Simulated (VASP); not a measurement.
# Ta2Al5 (R-3m) in VASP: single point with PBE

Aim: the single point of Ta2Al5 with PBE.

Program: VASP 6.6.1. These are calculated values, not measurements. Logs are shortened: lines on timing, memory, paths and dates and some standing lists are left out, and cuts for length are marked.

### 1 The cell of the first run

Symmetry: R-3m, No. 166, trigonal system. The conventional cell has a = 4.540 Å, b = 4.540 Å, c = 19.536 Å, α = 90.00°, β = 90.00°, γ = 120.00°. Within 3.5 Å of Ta (site symmetry 3m) lie 1 Ta at 2.64 Å and 13 Al at 2.77 to 3.26 Å. Al (site symmetry -3m) has 8 Al at 2.75 to 2.97 Å and 6 Ta at 3.26 Å within 3.6 Å. Within 3.5 Å of Al (site symmetry 3m) lie 8 Al at 2.68 to 3.38 Å and 6 Ta at 2.82 to 3.07 Å. Al (site symmetry 3m) has 10 Al at 2.70 to 3.38 Å and 4 Ta at 2.77 to 2.84 Å within 3.6 Å.

The cell was generated, and may not be a known phase.

### 2 Single point, PBE

INCAR

```
ALGO     = Normal         # electronic algorithm
EDIFF    = 1E-6           # SCF threshold, eV
ENCUT    = 500            # plane-wave cutoff, eV
GGA      = PE             # functional
GGA_COMPAT= F            
ISIF     = 2              # what is computed and relaxed
ISMEAR   = 0              # smearing method
LASPH    = T              # aspherical terms in the spheres
LCHARG   = T              # write CHGCAR
LELF     = T              # ELF
LREAL    = F              # projectors in reciprocal space
LVHAR    = T            
LWAVE    = F              # write WAVECAR
NBANDS   = 28             # bands
NELM     = 120            # most SCF steps
PREC     = Accurate       # precision mode
SIGMA    = 0.2            # smearing width, eV
```

KPOINTS

```
k-points
0
Gamma
  4 4 4
```

POSCAR

```
Ta2Al5
1.0
    2.2701254628      1.3106575470      6.5119693047
   -2.2701254628      1.3106575470      6.5119693047
    0.0000000000     -2.6213150941      6.5119693047
Ta Al
2 5
Direct
    0.9323818979      0.9323818979      0.9323818979
    0.0676181021      0.0676181021      0.0676181021
    0.5000000000      0.5000000000      0.5000000000
    0.6521229783      0.6521229783      0.6521229783
    0.2094886235      0.2094886235      0.2094886235
    0.7905113765      0.7905113765      0.7905113765
    0.3478770217      0.3478770217      0.3478770217
```

Potentials or basis: VASP PAW PBE potentials, release 64 (Ta_pv, Al).

Run with:

```
$ cat potpaw_PBE.64/Ta_pv/POTCAR potpaw_PBE.64/Al/POTCAR > POTCAR
$ mpirun -np 1 vasp_std > vasp.out
```

OUTCAR:

```text
EDIFF = 1E-6
   ENCUT = 500
   GGA = PE
   ISIF = 2
   ISMEAR = 0
   LASPH = T
   LREAL = F
   NELM = 120
   PREC = Accurate

 ion  position               nearest neighbor table
   1  0.932  0.932  0.932-   2 2.64   6 2.77   4 2.82   4 2.82   4 2.82   5 2.84   5 2.84   5 2.84
                             7 3.07   7 3.07   7 3.07   3 3.26   3 3.26   3 3.26
   2  0.068  0.068  0.068-   1 2.64   5 2.77   7 2.82   7 2.82   7 2.82   6 2.84   6 2.84   6 2.84
                             4 3.07   4 3.07   4 3.07   3 3.26   3 3.26   3 3.26
   3  0.500  0.500  0.500-   5 2.75   6 2.75   5 2.75   5 2.75   6 2.75   6 2.75   7 2.97   4 2.97
                             1 3.26   2 3.26   1 3.26   2 3.26   1 3.26   2 3.26
   4  0.652  0.652  0.652-   7 2.68   7 2.68   7 2.68   6 2.70   1 2.82   1 2.82   1 2.82   3 2.97
                             2 3.07   2 3.07   2 3.07
   5  0.209  0.209  0.209-   7 2.70   3 2.75   3 2.75   3 2.75   2 2.77   1 2.84   1 2.84   1 2.84
                             6 3.11   6 3.11   6 3.11
   6  0.791  0.791  0.791-   4 2.70   3 2.75   3 2.75   3 2.75   1 2.77   2 2.84   2 2.84   2 2.84
                             5 3.11   5 3.11   5 3.11
   7  0.348  0.348  0.348-   4 2.68   4 2.68   4 2.68   5 2.70   2 2.82   2 2.82   2 2.82   3 2.97
                             1 3.07   1 3.07   1 3.07

  LATTYP: Found a trigonal (rhomboedric) cell.
 ALAT       =     7.0197604694
 COS(alpha) =     0.7908368715

  Lattice vectors:

 A1 = (   2.2701254628,   1.3106575470,   6.5119693047)
 A2 = (  -2.2701254628,   1.3106575470,   6.5119693047)
 A3 = (   0.0000000000,  -2.6213150941,   6.5119693047)

Analysis of symmetry for initial positions (statically):
=====================================================================
 Subroutine PRICEL returns:
 Original cell was already a primitive cell.

 Routine SETGRP: Setting up the symmetry group for a
 trigonal (rhombohedral) supercell.

 Subroutine GETGRP returns: Found 12 space group operations
 (whereof 12 operations were pure point group operations)
 out of a pool of 12 trial point group operations.

The static configuration has the point symmetry D_3d.

Analysis of symmetry for dynamics (positions and initial velocities):
=====================================================================
 Subroutine PRICEL returns:
 Original cell was already a primitive cell.

 Routine SETGRP: Setting up the symmetry group for a
 trigonal (rhombohedral) supercell.

 Subroutine GETGRP returns: Found 12 space group operations
 (whereof 12 operations were pure point group operations)
 out of a pool of 12 trial point group operations.

The dynamic configuration has the point symmetry D_3d.

 Subroutine INISYM returns: Found 12 space group operations
 (whereof 12 operations are pure point group operations),
 and found     1 'primitive' translations

----------------------------------------------------------------------------------------

                                     Primitive cell

  volume of cell :     116.2526

  direct lattice vectors                    reciprocal lattice vectors
     2.270125463  1.310657547  6.511969305     0.220252144  0.127162635  0.051187792
    -2.270125463  1.310657547  6.511969305    -0.220252144  0.127162635  0.051187792
     0.000000000 -2.621315094  6.511969305     0.000000000 -0.254325269  0.051187792

  length of vectors
     7.019760469  7.019760469  7.019760469     0.259425389  0.259425389  0.259425389

  position of ions in fractional coordinates (direct lattice)
     0.932381898  0.932381898  0.932381898
     0.067618102  0.067618102  0.067618102
     0.500000000  0.500000000  0.500000000
     0.652122978  0.652122978  0.652122978
     0.209488624  0.209488624  0.209488624
     0.790511376  0.790511376  0.790511376
     0.347877022  0.347877022  0.347877022

  ion indices of the primitive-cell ions
   primitive index   ion index
                 1           1
                 2           2
                 3           3
                 4           4
                 5           5
                 6           6
                 7           7

----------------------------------------------------------------------------------------

 KPOINTS: k-points

Automatic generation of k-mesh.
 Grid dimensions read from file:
 generate k-points for:    4    4    4

 Generating k-lattice:

  Cartesian coordinates                     Fractional coordinates (reciprocal lattice)
     0.055063036  0.031790659  0.012796948     0.250000000  0.000000000  0.000000000
    -0.055063036  0.031790659  0.012796948     0.000000000  0.250000000  0.000000000
     0.000000000 -0.063581317  0.012796948     0.000000000  0.000000000  0.250000000

  Length of vectors
     0.064856347  0.064856347  0.064856347

  Shift w.r.t. Gamma in fractional coordinates (k-lattice)
     0.000000000  0.000000000  0.000000000

 Subroutine IBZKPT returns following result:
 ===========================================

 Found     13 irreducible k-points:

 Following reciprocal coordinates:
            Coordinates               Weight
  0.000000  0.000000  0.000000      1.000000
  0.250000  0.000000  0.000000      6.000000
  0.500000  0.000000  0.000000      3.000000
  0.250000  0.250000  0.000000      6.000000
  0.500000  0.250000  0.000000     12.000000
 -0.250000  0.250000  0.000000      6.000000
  0.500000  0.500000  0.000000      3.000000
  0.250000  0.250000  0.250000      2.000000
  0.500000  0.250000  0.250000      6.000000
 -0.250000  0.250000  0.250000      6.000000
  0.500000  0.500000  0.250000      6.000000
 -0.250000  0.500000  0.250000      6.000000
  0.500000  0.500000  0.500000      1.000000
   k-points           NKPTS =     13   k-points in BZ     NKDIM =     13   number of bands    NBANDS=     28
   number of dos      NEDOS =    301   number of ions     NIONS =      7
   total plane-waves  NPLWV = 157464
   dimension x,y,z NGX =    54 NGY =   54 NGZ =   54
   dimension x,y,z NGXF=   108 NGYF=  108 NGZF=  108
   ions per type =               2   5
   NGX,Y,Z   is equivalent  to a cutoff of  12.79, 12.79, 12.79 a.u.
   NGXF,Y,Z  is equivalent  to a cutoff of  25.58, 25.58, 25.58 a.u.
 SYSTEM =  unknown system
   PREC   = accura    normal or accurate (medium, high low for compatibility)
   ISTART =      0    job   : 0-new  1-cont  2-samecut
   ICHARG =      2    charge: 1-file 2-atom 10-const
   ISPIN  =      1    spin polarized calculation?
   LNONCOLLINEAR =      F non collinear calculations
   LSORBIT =      F    spin-orbit coupling
   LASPH  =      T    aspherical Exc in radial PAW
   ENCUT  =  500.0 eV  36.75 Ry    6.06 a.u.  12.80 12.80 12.80*2*pi/ulx,y,z
   NELM   =    120;   NELMIN=  2; NELMDL= -5     # of ELM steps
   EDIFF  = 0.1E-05   stopping-criterion for ELM
   LREAL  =      F    real-space projection
   EDIFFG = 0.1E-04   stopping-criterion for IOM
   NSW    =      0    number of steps for IOM
   IBRION =     -1    ionic relax: 0-MD 1-quasi-New 2-CG
   NFREE  =      0    steps in history (QN), initial steepest desc. (CG)
   ISIF   =      2    stress and relaxation
   ISYM   =      2    0-nonsym 1-usesym 2-fastsym
   POTIM  = 0.5000    time-step for ionic-motion
   TEBEG  =    0.0;   TEEND  =   0.0 temperature during run
   PSTRESS=    0.0 pullay stress
   NELECT =      37.0000    total number of electrons
   NUPDOWN=      -1.0000    fix difference up-down
   EMIN   =  10.00;   EMAX   =-10.00  energy-range for DOS
   EFERMI =   0.00;   METHOD = LEGACY
   ISMEAR =     0;   SIGMA  =   0.20  broadening in eV -4-tet -1-fermi 0-gaus
   EFERMI_NEDOS =   21; number of points for ismear=-14 and -15
   IALGO  =     38    algorithm
   IMIX   =      4    mixing-type and parameters
     AMIX     =   0.40;   BMIX     =  1.00
     AMIX_MAG =   1.60;   BMIX_MAG =  1.00
  volume/ion in A,a.u.               =      16.61       112.07
  Fermi-wavevector in a.u.,A,eV,Ry     =   1.117741  2.112224 16.998369  1.249345
  Thomas-Fermi vector in A             =   2.254366
   LORBIT       =      0    0 simple, 1 ext, 2 COOP (PROOUT), +10 PAW based schemes
   GGA     = PE    functional components
   LHFCALC =     F    Hartree Fock is set to
   AEXX    =    0.0000 exact exchange contribution
   IVDW    =     0    specifies the selected vdW correction
   LEPSILON=     F    determine dielectric tensor
   LRPA    =     F    only Hartree local field effects (RPA)
 non-spin polarized calculation
 Gauss-broadening in eV      SIGMA  =   0.20
  energy-cutoff  :      500.00
  volume of cell :      116.25
 maximum number of plane-waves:      2962
 NGX is ok and might be reduce to    54
   NGX = 25   NGY = 25   NGZ = 25

 number of electron      37.0000001 magnetization

 Free energy of the ion-electron system (eV)
  ---------------------------------------------------
  ext. energy  EPLUGINS =         0.00000000
  ---------------------------------------------------
  free energy    TOTEN  =       -41.74811641 eV

  energy without entropy =      -41.61999398  energy(sigma->0) =      -41.68405519

 E-fermi :   7.5162     XC(G=0): -11.0122

 val. band max:        7.4686701957   @ k =   0.2500   0.0000   0.0000
 cond. band min:       7.5442037490   @ k =   0.2500   0.0000   0.0000
 fundamental gap:      0.0755335533
 Fermi energy:         7.5161692436

 k-point     1 :       0.0000    0.0000    0.0000
  band No.  band energies     occupation
      1     -27.0703      2.00000
      2     -26.7497      2.00000
      3     -26.7497      2.00000
      4     -26.6538      2.00000
      5     -26.6538      2.00000
      6     -26.2926      2.00000
[... 20 lines left out ...]
     27      11.4428      0.00000
     28      11.4428      0.00000

 k-point     2 :       0.2500    0.0000    0.0000
  band No.  band energies     occupation
      1     -27.0688      2.00000
      2     -26.7553      2.00000
      3     -26.7509      2.00000
      4     -26.6577      2.00000
      5     -26.6550      2.00000
      6     -26.2930      2.00000
[... 333 lines left out ...]
 k-point    13 :       0.5000    0.5000    0.5000
  band No.  band energies     occupation
      1     -27.0659      2.00000
      2     -26.7503      2.00000
      3     -26.7503      2.00000
      4     -26.6532      2.00000
      5     -26.6532      2.00000
      6     -26.2978      2.00000
[... 20 lines left out ...]
     27      11.5146      0.00000
     28      12.7136      0.00000

------------------------ aborting loop because EDIFF is reached ----------------------------------------

  FORCE on cell =-STRESS in cart. coord.  units (eV):
  Direction    XX          YY          ZZ          XY          YZ          ZX
  --------------------------------------------------------------------------------------
  -------------------------------------------------------------------------------------
  Total        0.0495664      0.0495664      0.0669503      0.0000000     -0.0000000      0.0000000
  in kB        0.6831178      0.6831178      0.9226997      0.0000000     -0.0000000      0.0000000
  external PRESSURE =       0.7629785 kB  Pullay stress =       0.0000000 kB

 VOLUME and BASIS-vectors are now :
 -----------------------------------------------------------------------------
  energy-cutoff  :      500.00
  volume of cell :      116.25
      direct lattice vectors                 reciprocal lattice vectors
     2.270125463  1.310657547  6.511969305     0.220252144  0.127162635  0.051187792
    -2.270125463  1.310657547  6.511969305    -0.220252144  0.127162635  0.051187792
     0.000000000 -2.621315094  6.511969305     0.000000000 -0.254325269  0.051187792

 POSITION                                       TOTAL-FORCE (eV/Angst)
 -----------------------------------------------------------------------------------
      0.00000     -0.00000     18.21493        -0.000000      0.000000     -0.004453
      0.00000     -0.00000      1.32098        -0.000000     -0.000000      0.004453
      0.00000     -0.00000      9.76795         0.000000      0.000000     -0.000000
      0.00000     -0.00000     12.73981        -0.000000     -0.000000      0.015937
      0.00000     -0.00000      4.09255        -0.000000      0.000000     -0.020899
      0.00000     -0.00000     15.44336        -0.000000     -0.000000      0.020899
      0.00000     -0.00000      6.79609        -0.000000      0.000000     -0.015937
 -----------------------------------------------------------------------------------
    total drift:                                0.000000     -0.000000      0.000000

  FREE ENERGIE OF THE ION-ELECTRON SYSTEM (eV)
  ---------------------------------------------------
  free  energy   TOTEN  =       -41.7481164143 eV

  energy  without entropy=      -41.6199939751  energy(sigma->0) =      -41.68405519
```

It took 2.6 min on 1 thread of Intel Xeon 8481C, shared host; peak memory 0.39 GiB.

What came out:

- Free energy: -41.7481 eV
- Pressure: 0.1 GPa
- Largest force: 0.021 eV/Å
- Band gap on the k mesh: zero (an odd number of electrons rules out a gap without spin polarisation)

Forces on the atoms (eV/Å):
```
Ta   0.000  0.000 -0.004
Ta   0.000  0.000  0.004
Al   0.000  0.000  0.000
Al   0.000  0.000  0.016
Al   0.000  0.000 -0.021
Al   0.000  0.000  0.021
Al   0.000  0.000 -0.016
```

Levels at points of the mesh, in eV from the Fermi level:
```
           k point  band 16  band 17  band 18  band 19  band 20  band 21  band 22  band 23
(0.00, 0.00, 0.00)    -1.70    -0.94    -0.94    -0.70     0.38     0.80     1.29     1.29
(0.50, 0.00, 0.00)    -1.73    -0.55    -0.27    -0.26     0.54     0.91     1.29     1.55
(0.50, 0.50, 0.00)    -1.56    -0.78    -0.24     0.19     0.51     0.52     0.70     1.38
(0.50, 0.50, 0.50)    -1.24    -1.24    -1.01    -0.28    -0.28     0.54     0.54     1.37
```

Caveat: the k points lie up to 0.41 Å⁻¹ apart, too coarse for converged energies and pressures of a metal; spin-orbit coupling is left out, which moves the levels of the heavy elements.

The gap in the log of VASP goes by the Fermi energy; the results here count the filled bands.